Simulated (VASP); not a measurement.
# K (P6/mmm) in VASP: single point with PBEsol

Aim: the single point of K with PBEsol.

Program: VASP 6.6.1. These are calculated values, not measurements. Logs are shortened: lines on timing, memory, paths and dates and some standing lists are left out, and cuts for length are marked.

## 1. The cell of the first run

Symmetry: P6/mmm, No. 191, hexagonal system. Conventional cell: a = 5.893 Å, b = 5.893 Å, c = 3.524 Å, α = 90.00°, β = 90.00°, γ = 120.00°. Within 4.6 Å of K (site symmetry 6/mmm) lie 14 K at 3.52 to 3.83 Å. K (site symmetry -6m2) has 11 K at 3.40 to 3.83 Å within 4.5 Å.

This isn't the form of K at room conditions, which is bcc.

## 2. Single point, PBEsol

File INCAR:

```
SYSTEM = K
ALGO = Normal
EDIFF = 1E-6
ENCUT = 500
GGA = PS
GGA_COMPAT = .FALSE.
ISIF = 2
ISMEAR = -1
LASPH = .TRUE.
LCHARG = .FALSE.
LREAL = .FALSE.
LWAVE = .FALSE.
NBANDS = 20
NELM = 120
PREC = Accurate
SIGMA = 0.08
```

File KPOINTS:

```
k-points
0
G
  6 6 9
  0 0 0
```

File POSCAR:

```
K
1.0
    5.8928538681      0.0000000000      0.0000000000
   -2.9464269341      5.1033611506      0.0000000000
    0.0000000000      0.0000000000      3.5241181206
K
3
Direct
    0.0000000000      0.0000000000      0.0000000000
    0.3333333333      0.6666666667      0.5000000000
    0.6666666667      0.3333333333      0.5000000000
```

Potentials or basis: VASP PAW PBE potentials, release 64 (K_sv).

The run is started by

```console
cat potpaw_PBE.64/K_sv/POTCAR > POTCAR
mpirun -np 1 vasp_std > vasp.out
```

OUTCAR:

```text
SYSTEM = K
   EDIFF = 1E-6
   ENCUT = 500
   GGA = PS
   ISIF = 2
   ISMEAR = -1
   LASPH = .TRUE.
   LREAL = .FALSE.
   NELM = 120
   PREC = Accurate

 ion  position               nearest neighbor table
   1  0.000  0.000  0.000-
   2  0.333  0.667  0.500-   3 3.40   3 3.40   3 3.40
   3  0.667  0.333  0.500-   2 3.40   2 3.40   2 3.40

  LATTYP: Found a hexagonal cell.
 ALAT       =     5.8928538681
 C/A-ratio  =     0.5980324983

  Lattice vectors:

 A1 = (   5.8928538681,   0.0000000000,   0.0000000000)
 A2 = (  -2.9464269341,   5.1033611506,   0.0000000000)
 A3 = (   0.0000000000,   0.0000000000,   3.5241181206)

Analysis of symmetry for initial positions (statically):
=====================================================================
 Subroutine PRICEL returns:
 Original cell was already a primitive cell.

 Routine SETGRP: Setting up the symmetry group for a
 hexagonal supercell.

 Subroutine GETGRP returns: Found 24 space group operations
 (whereof 24 operations were pure point group operations)
 out of a pool of 24 trial point group operations.

The static configuration has the point symmetry D_6h.

Analysis of symmetry for dynamics (positions and initial velocities):
=====================================================================
 Subroutine PRICEL returns:
 Original cell was already a primitive cell.

 Routine SETGRP: Setting up the symmetry group for a
 hexagonal supercell.

 Subroutine GETGRP returns: Found 24 space group operations
 (whereof 24 operations were pure point group operations)
 out of a pool of 24 trial point group operations.

The dynamic configuration has the point symmetry D_6h.

 Subroutine INISYM returns: Found 24 space group operations
 (whereof 24 operations are pure point group operations),
 and found     1 'primitive' translations

----------------------------------------------------------------------------------------

                                     Primitive cell

  volume of cell :     105.9821

  direct lattice vectors                    reciprocal lattice vectors
     5.892853868  0.000000000  0.000000000     0.169697064  0.097974646  0.000000000
    -2.946426934  5.103361151  0.000000000     0.000000000  0.195949291  0.000000000
     0.000000000  0.000000000  3.524118121     0.000000000  0.000000000  0.283758934

  length of vectors
     5.892853868  5.892853868  3.524118121     0.195949291  0.195949291  0.283758934

  position of ions in fractional coordinates (direct lattice)
     0.000000000  0.000000000  0.000000000
     0.333333333  0.666666667  0.500000000
     0.666666667  0.333333333  0.500000000

  ion indices of the primitive-cell ions
   primitive index   ion index
                 1           1
                 2           2
                 3           3

----------------------------------------------------------------------------------------

 KPOINTS: k-points

Automatic generation of k-mesh.
 Grid dimensions read from file:
 generate k-points for:    6    6    9

 Generating k-lattice:

  Cartesian coordinates                     Fractional coordinates (reciprocal lattice)
     0.028282844  0.016329108  0.000000000     0.166666667  0.000000000  0.000000000
     0.000000000  0.032658215  0.000000000     0.000000000  0.166666667  0.000000000
     0.000000000  0.000000000  0.031528770     0.000000000  0.000000000  0.111111111

  Length of vectors
     0.032658215  0.032658215  0.031528770

  Shift w.r.t. Gamma in fractional coordinates (k-lattice)
     0.000000000  0.000000000  0.000000000

 Subroutine IBZKPT returns following result:
 ===========================================

 Found     35 irreducible k-points:

 Following reciprocal coordinates:
            Coordinates               Weight
  0.000000  0.000000  0.000000      1.000000
  0.166667 -0.000000  0.000000      6.000000
  0.333333  0.000000  0.000000      6.000000
  0.500000  0.000000  0.000000      3.000000
  0.166667  0.166667  0.000000      6.000000
  0.333333  0.166667  0.000000     12.000000
[... 16 lines left out ...]
  0.166667 -0.000000  0.333333     12.000000
  0.333333  0.000000  0.333333     12.000000
 [... further k-points ...]
   k-points           NKPTS =     35   k-points in BZ     NKDIM =     35   number of bands    NBANDS=     20
   number of dos      NEDOS =    301   number of ions     NIONS =      3
   total plane-waves  NPLWV =  64512
   dimension x,y,z NGX =    48 NGY =   48 NGZ =   28
   dimension x,y,z NGXF=    96 NGYF=   96 NGZF=   56
   ions per type =               3
   NGX,Y,Z   is equivalent  to a cutoff of  13.54, 13.54, 13.21 a.u.
   NGXF,Y,Z  is equivalent  to a cutoff of  27.08, 27.08, 26.42 a.u.
 SYSTEM =  K
   PREC   = accura    normal or accurate (medium, high low for compatibility)
   ISTART =      0    job   : 0-new  1-cont  2-samecut
   ICHARG =      2    charge: 1-file 2-atom 10-const
   ISPIN  =      1    spin polarized calculation?
   LNONCOLLINEAR =      F non collinear calculations
   LSORBIT =      F    spin-orbit coupling
   LASPH  =      T    aspherical Exc in radial PAW
   ENCUT  =  500.0 eV  36.75 Ry    6.06 a.u.  10.74 10.74  6.43*2*pi/ulx,y,z
   NELM   =    120;   NELMIN=  2; NELMDL= -5     # of ELM steps
   EDIFF  = 0.1E-05   stopping-criterion for ELM
   LREAL  =      F    real-space projection
   EDIFFG = 0.1E-04   stopping-criterion for IOM
   NSW    =      0    number of steps for IOM
   IBRION =     -1    ionic relax: 0-MD 1-quasi-New 2-CG
   NFREE  =      0    steps in history (QN), initial steepest desc. (CG)
   ISIF   =      2    stress and relaxation
   ISYM   =      2    0-nonsym 1-usesym 2-fastsym
   POTIM  = 0.5000    time-step for ionic-motion
   TEBEG  =    0.0;   TEEND  =   0.0 temperature during run
   PSTRESS=    0.0 pullay stress
   NELECT =      27.0000    total number of electrons
   NUPDOWN=      -1.0000    fix difference up-down
   EMIN   =  10.00;   EMAX   =-10.00  energy-range for DOS
   EFERMI =   0.00;   METHOD = LEGACY
   ISMEAR =    -1;   SIGMA  =   0.08  broadening in eV -4-tet -1-fermi 0-gaus
   EFERMI_NEDOS =   21; number of points for ismear=-14 and -15
   IALGO  =     38    algorithm
   IMIX   =      4    mixing-type and parameters
     AMIX     =   0.40;   BMIX     =  1.00
     AMIX_MAG =   1.60;   BMIX_MAG =  1.00
  volume/ion in A,a.u.               =      35.33       238.40
  Fermi-wavevector in a.u.,A,eV,Ry     =   1.037812  1.961180 14.654201  1.077053
  Thomas-Fermi vector in A             =   2.172267
   LORBIT       =      0    0 simple, 1 ext, 2 COOP (PROOUT), +10 PAW based schemes
   GGA     = PS    functional components
   LHFCALC =     F    Hartree Fock is set to
   AEXX    =    0.0000 exact exchange contribution
   IVDW    =     0    specifies the selected vdW correction
   LEPSILON=     F    determine dielectric tensor
   LRPA    =     F    only Hartree local field effects (RPA)
 non-spin polarized calculation
  energy-cutoff  :      500.00
  volume of cell :      105.98
 maximum number of plane-waves:      2725
 NGX is ok and might be reduce to    48

 number of electron      26.9999998 magnetization

 Free energy of the ion-electron system (eV)
  ---------------------------------------------------
  ext. energy  EPLUGINS =         0.00000000
  ---------------------------------------------------
  free energy    TOTEN  =        -1.59535798 eV

  energy without entropy =       -1.54771408  energy(sigma->0) =       -1.57153603

 E-fermi :   2.2268     XC(G=0):  -7.9170

 val. band max:        2.2170656159   @ k =   0.3333   0.0000   0.2222
 cond. band min:       2.2365592502   @ k =   0.5000   0.0000   0.0000
 fundamental gap:      0.0194936343
 Fermi energy:         2.2268359254

 k-point     1 :       0.0000    0.0000    0.0000
  band No.  band energies     occupation
      1     -29.9007      2.00000
      2     -29.7847      2.00000
      3     -29.6486      2.00000
      4     -13.7021      2.00000
      5     -13.7021      2.00000
      6     -13.4503      2.00000
[... 12 lines left out ...]
     19       4.6839      0.00000
     20       6.5059      0.00000

 k-point     2 :       0.1667   -0.0000    0.0000
  band No.  band energies     occupation
      1     -29.8930      2.00000
      2     -29.7912      2.00000
      3     -29.6501      2.00000
      4     -13.7463      2.00000
      5     -13.7124      2.00000
      6     -13.3921      2.00000
[... 12 lines left out ...]
     19       5.2146      0.00000
     20       6.4453      0.00000

 k-point     3 :       0.3333    0.0000    0.0000
  band No.  band energies     occupation
      1     -29.8734      2.00000
      2     -29.8082      2.00000
      3     -29.6532      2.00000
      4     -13.8081      2.00000
      5     -13.6774      2.00000
      6     -13.3368      2.00000
[... 12 lines left out ...]
     19       5.6004      0.00000
     20       5.9054      0.00000

 k-point     4 :       0.5000    0.0000    0.0000
  band No.  band energies     occupation
      1     -29.8577      2.00000
      2     -29.8225      2.00000
      3     -29.6548      2.00000
      4     -13.8328      2.00000
      5     -13.6101      2.00000
      6     -13.4375      2.00000
[... 12 lines left out ...]
     19       5.2580      0.00000
     20       5.2799      0.00000

 k-point     5 :       0.1667    0.1667    0.0000
  band No.  band energies     occupation
      1     -29.8792      2.00000
      2     -29.8030      2.00000
      3     -29.6524      2.00000
      4     -13.7765      2.00000
      5     -13.7141      2.00000
      6     -13.3330      2.00000
[... 12 lines left out ...]
     19       5.5701      0.00000
     20       6.1105      0.00000
[... 353 lines left out ...]
      6     -13.5400      2.00000
[... 12 lines left out ...]
     19       5.2377      0.00000
     20       5.2377      0.00000

 k-point    22 :       0.0000    0.0000    0.3333
  band No.  band energies     occupation
      1     -29.8573      2.00000
      2     -29.7499      2.00000
      3     -29.6164      2.00000
      4     -13.6399      2.00000
      5     -13.6399      2.00000
      6     -13.6208      2.00000
[... 12 lines left out ...]
     19       6.1017      0.00000
     20       6.1017      0.00000

 k-point    23 :       0.1667   -0.0000    0.3333
  band No.  band energies     occupation
      1     -29.8508      2.00000
      2     -29.7562      2.00000
      3     -29.6168      2.00000
      4     -13.6601      2.00000
      5     -13.6432      2.00000
      6     -13.6141      2.00000
[... 12 lines left out ...]
     19       5.8569      0.00000
     20       6.0243      0.00000

 k-point    24 :       0.3333    0.0000    0.3333
  band No.  band energies     occupation
      1     -29.8340      2.00000
      2     -29.7725      2.00000
      3     -29.6176      2.00000
      4     -13.6944      2.00000
      5     -13.6544      2.00000
      6     -13.6071      2.00000
[... 12 lines left out ...]
     19       5.1980      0.00000
     20       5.8243      0.00000

 [... further k-points ...]
[... 5 lines left out ...]
  --------------------------------------------------------------------------------------
  -------------------------------------------------------------------------------------
  Total        6.0167887      6.0167887      6.0193678     -0.0000000      0.0000000      0.0000000
  in kB       90.9584207     90.9584207     90.9974103     -0.0000000      0.0000000      0.0000000
  external PRESSURE =      90.9714172 kB  Pullay stress =       0.0000000 kB

 VOLUME and BASIS-vectors are now :
 -----------------------------------------------------------------------------
  energy-cutoff  :      500.00
  volume of cell :      105.98
      direct lattice vectors                 reciprocal lattice vectors
     5.892853868  0.000000000  0.000000000     0.169697064  0.097974646  0.000000000
    -2.946426934  5.103361151  0.000000000     0.000000000  0.195949291  0.000000000
     0.000000000  0.000000000  3.524118121     0.000000000  0.000000000  0.283758934

 POSITION                                       TOTAL-FORCE (eV/Angst)
 -----------------------------------------------------------------------------------
      0.00000      0.00000      0.00000        -0.000000      0.000000      0.000000
     -0.00000      3.40224      1.76206         0.000000      0.000000     -0.000000
      2.94643      1.70112      1.76206        -0.000000      0.000000      0.000000
 -----------------------------------------------------------------------------------
    total drift:                               -0.000000      0.000000     -0.000000

  FREE ENERGIE OF THE ION-ELECTRON SYSTEM (eV)
  ---------------------------------------------------
  free  energy   TOTEN  =        -1.5953579758 eV

  energy  without entropy=       -1.5477140786  energy(sigma->0) =       -1.57153603
```

It took 33 s on 1 thread of Intel Xeon 8481C, shared host; peak memory 0.25 GiB.

What came out:

```yaml
Free_energy: -1.5954 eV
Pressure: 9.1 GPa
Band_gap_on_the_k_mesh: zero (an odd number of electrons rules out a gap without spin polarisation)
```

Levels at points of the mesh, in eV from the Fermi level:
```csv
k point,band 9,band 10,band 11,band 12,band 13,band 14,band 15,band 16,band 17,band 18
"(0.00, 0.00, 0.00)",-15.33,-15.30,-15.30,-15.24,-3.30,1.21,1.44,1.44,1.45,1.45
"(0.50, 0.00, 0.00)",-15.40,-15.40,-15.37,-15.25,-1.56,-1.51,0.01,1.53,2.62,2.91
```

Caveat: the cell stands under pressure; the PAW data sets were made with another functional, which shifts forces and pressure a little.
